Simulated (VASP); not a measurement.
# FeO (R-3m) in VASP: single point with PBE

Aim: the single point of FeO with PBE.

All numbers are computed with VASP 6.6.1; they aren't measurements. Logs are shortened: lines on timing, memory, paths and dates and some standing lists are left out, and cuts for length are marked.

### Step 1. The cell of the first run

Symmetry: R-3m, No. 166, trigonal system. Conventional cell: a = 3.035 Å, b = 3.035 Å, c = 7.547 Å, α = 90.00°, β = 90.00°, γ = 120.00°. Fe (site symmetry -3m) has 6 O at 2.16 Å within 2.9 Å. O (site symmetry -3m) has 6 Fe at 2.16 Å within 2.9 Å.

### Step 2. Single point, PBE, collinear spin, ferromagnetic start

File INCAR:

```
ALGO = Normal
EDIFF = 1E-6
ENCUT = 700
GGA = PE
GGA_COMPAT = False
ISIF = 2
ISMEAR = -1
ISPIN = 2
LASPH = True
LCHARG = False
LMAXMIX = 4
LORBIT = 11
LREAL = False
LWAVE = False
MAGMOM = 6 0
NBANDS = 22
NELM = 200
NUPDOWN = 6.0
PREC = Accurate
SIGMA = 0.05
```

File KPOINTS:

```
k-points
0
Gamma
  9 9 9
```

File POSCAR:

```
FeO
1.0
    1.5176821100      0.8762341800      2.5157945800
   -1.5176821100      0.8762341800      2.5157945800
    0.0000000000     -1.7524683500      2.5157945800
Fe O
1 1
Direct
    0.0000000000      0.0000000000      0.0000000000
    0.5000000000      0.5000000000      0.5000000000
```

Potentials or basis: VASP PAW PBE potentials, release 64 (Fe_sv, O).

On the command line:

```bash
$ cat potpaw_PBE.64/Fe_sv/POTCAR potpaw_PBE.64/O/POTCAR > POTCAR
$ mpirun -np 1 vasp_std > vasp.out
```

OUTCAR:

```text
EDIFF = 1E-6
   ENCUT = 700
   GGA = PE
   ISIF = 2
   ISMEAR = -1
   ISPIN = 2
   LASPH = True
   LORBIT = 11
   LREAL = False
   NELM = 200
   NUPDOWN = 6.0
   PREC = Accurate

 ion  position               nearest neighbor table
   1  0.000  0.000  0.000-   2 2.16   2 2.16   2 2.16   2 2.16   2 2.16   2 2.16
   2  0.500  0.500  0.500-   1 2.16   1 2.16   1 2.16   1 2.16   1 2.16   1 2.16

  LATTYP: Found a trigonal (rhomboedric) cell.
 ALAT       =     3.0660019070
 COS(alpha) =     0.5099427872

  Lattice vectors:

 A1 = (   1.5176821100,   0.8762341800,   2.5157945800)
 A2 = (  -1.5176821100,   0.8762341800,   2.5157945800)
 A3 = (   0.0000000000,  -1.7524683500,   2.5157945800)

Analysis of symmetry for initial positions (statically):
=====================================================================
 Subroutine PRICEL returns:
 Original cell was already a primitive cell.

 Routine SETGRP: Setting up the symmetry group for a
 trigonal (rhombohedral) supercell.

 Subroutine GETGRP returns: Found 12 space group operations
 (whereof 12 operations were pure point group operations)
 out of a pool of 12 trial point group operations.

The static configuration has the point symmetry D_3d.

Analysis of symmetry for dynamics (positions and initial velocities):
=====================================================================
 Subroutine PRICEL returns:
 Original cell was already a primitive cell.

 Routine SETGRP: Setting up the symmetry group for a
 trigonal (rhombohedral) supercell.

 Subroutine GETGRP returns: Found 12 space group operations
 (whereof 12 operations were pure point group operations)
 out of a pool of 12 trial point group operations.

The dynamic configuration has the point symmetry D_3d.

Analysis of structural, dynamic, and magnetic symmetry:
=====================================================================
 Subroutine PRICEL returns:
 Original cell was already a primitive cell.

 Routine SETGRP: Setting up the symmetry group for a
 trigonal (rhombohedral) supercell.

 Subroutine GETGRP returns: Found 12 space group operations
 (whereof 12 operations were pure point group operations)
 out of a pool of 12 trial point group operations.

The overall configuration has the point symmetry D_3d.

 Subroutine INISYM returns: Found 12 space group operations
 (whereof 12 operations are pure point group operations),
 and found     1 'primitive' translations

[... 115 lines left out ...]
  volume/ion in A,a.u.               =      10.04        67.73
  Fermi-wavevector in a.u.,A,eV,Ry     =   1.687874  3.189619 38.761872  2.848917
  Thomas-Fermi vector in A             =   2.770281
   LORBIT       =     11    0 simple, 1 ext, 2 COOP (PROOUT), +10 PAW based schemes
   GGA     = PE    functional components
   LHFCALC =     F    Hartree Fock is set to
   AEXX    =    0.0000 exact exchange contribution
   IVDW    =     0    specifies the selected vdW correction
   LEPSILON=     F    determine dielectric tensor
   LRPA    =     F    only Hartree local field effects (RPA)
 spin polarized calculation
  energy-cutoff  :      700.00
  volume of cell :       20.07
 maximum number of plane-waves:       875
   NGX = 13   NGY = 13   NGZ = 13

 number of electron      21.9999993 magnetization       5.9999997

 Free energy of the ion-electron system (eV)
  ---------------------------------------------------
  ext. energy  EPLUGINS =         0.00000000
  ---------------------------------------------------
  free energy    TOTEN  =        -9.27693598 eV

  energy without entropy =       -9.27506978  energy(sigma->0) =       -9.27600288

 E-fermi :   7.0649     XC(G=0): -12.6605

 val. band max:       16.3658773383   @ k =  -0.3333   0.3333   0.3333
 cond. band min:       7.0822166906   @ k =   0.4444   0.4444   0.0000
 fundamental gap:     -9.2836606477
 Fermi energy:        16.4257640424

 spin component 1

 k-point     1 :       0.0000    0.0000    0.0000
  band No.  band energies     occupation
      1     -83.0224      1.00000
      2     -48.9368      1.00000
      3     -48.9334      1.00000
      4     -48.9334      1.00000
      5     -11.2770      1.00000
      6       3.4459      1.00000
[... 589 lines left out ...]
     21      39.0642      0.00000
     22      39.1228      0.00000

 [... further k-points ...]

 spin component 2

 k-point     1 :       0.0000    0.0000    0.0000
  band No.  band energies     occupation
      1     -77.9137      1.00000
      2     -43.9331      1.00000
      3     -43.9228      1.00000
      4     -43.9228      1.00000
      5      -9.7736      1.00000
      6       7.1050      0.30930
[... 589 lines left out ...]
     21      40.1188      0.00000
     22      40.1221      0.00000

 [... further k-points ...]

------------------------ aborting loop because EDIFF is reached ----------------------------------------

  FORCE on cell =-STRESS in cart. coord.  units (eV):
  Direction    XX          YY          ZZ          XY          YZ          ZX
  --------------------------------------------------------------------------------------
  -------------------------------------------------------------------------------------
  Total        6.6237191      6.6237191      6.9066583     -0.0000000      0.0000000     -0.0000000
  in kB      528.6704766    528.6704789    551.2531978     -0.0000000      0.0000007     -0.0000000
  external PRESSURE =     536.1980511 kB  Pullay stress =       0.0000000 kB

 VOLUME and BASIS-vectors are now :
 -----------------------------------------------------------------------------
  energy-cutoff  :      700.00
  volume of cell :       20.07
      direct lattice vectors                 reciprocal lattice vectors
     1.517682110  0.876234180  2.515794580     0.329449755  0.190207905  0.132496244
    -1.517682110  0.876234180  2.515794580    -0.329449755  0.190207905  0.132496244
     0.000000000 -1.752468350  2.515794580     0.000000000 -0.380415809  0.132496245

 POSITION                                       TOTAL-FORCE (eV/Angst)
 -----------------------------------------------------------------------------------
      0.00000      0.00000      0.00000        -0.000000      0.000000      0.000000
      0.00000      0.00000      3.77369         0.000000      0.000000     -0.000000
 -----------------------------------------------------------------------------------
    total drift:                                0.000000      0.000000      0.000000

  FREE ENERGIE OF THE ION-ELECTRON SYSTEM (eV)
  ---------------------------------------------------
  free  energy   TOTEN  =        -9.2769359820 eV

  energy  without entropy=       -9.2750697774  energy(sigma->0) =       -9.27600288

 total charge

# of ion       s       p       d       tot
------------------------------------------
    1        2.227   6.044   5.086  13.357
    2        1.615   3.355   0.000   4.970
--------------------------------------------------
tot          3.842   9.399   5.086  18.327

 magnetization (x)

# of ion       s       p       d       tot
------------------------------------------
    1        0.141   0.055   4.052   4.248
    2        0.110   0.692   0.000   0.802
--------------------------------------------------
tot          0.252   0.747   4.052   5.050
```

stdout:

```text
POSCAR found type information on POSCAR FeO
 POSCAR found :  2 types and       2 ions
 scaLAPACK will be used
 LDA part: xc-table for (Slater+PW92), standard interpolation
 POSCAR, INCAR and KPOINTS ok, starting setup
 FFT: planning ... GRIDC
 FFT: planning ... GRID_SOFT
 FFT: planning ... GRID
 WAVECAR not read
 entering main loop
```

Run time: 2.5 min. Hardware: 1 thread of Intel Xeon 6975P-C (Granite Rapids), shared host; peak memory 0.23 GiB.

Results:

| Property | Result |
| --- | --- |
| Free energy | -9.2769 eV |
| Pressure | 53.6 GPa |
| Net moment | 6.00 μB per cell |
| Site moments | Fe +4.25; O +0.80 μB |
| Valence electrons inside the program's atomic spheres | Fe 13.36; O 4.97 |

Caveat: the cell stands under pressure; the total moment is fixed, so each spin has its own Fermi level and the state may be an excited one; a cell with one magnetic atom can't hold antiferromagnetic order, which such compounds often take.
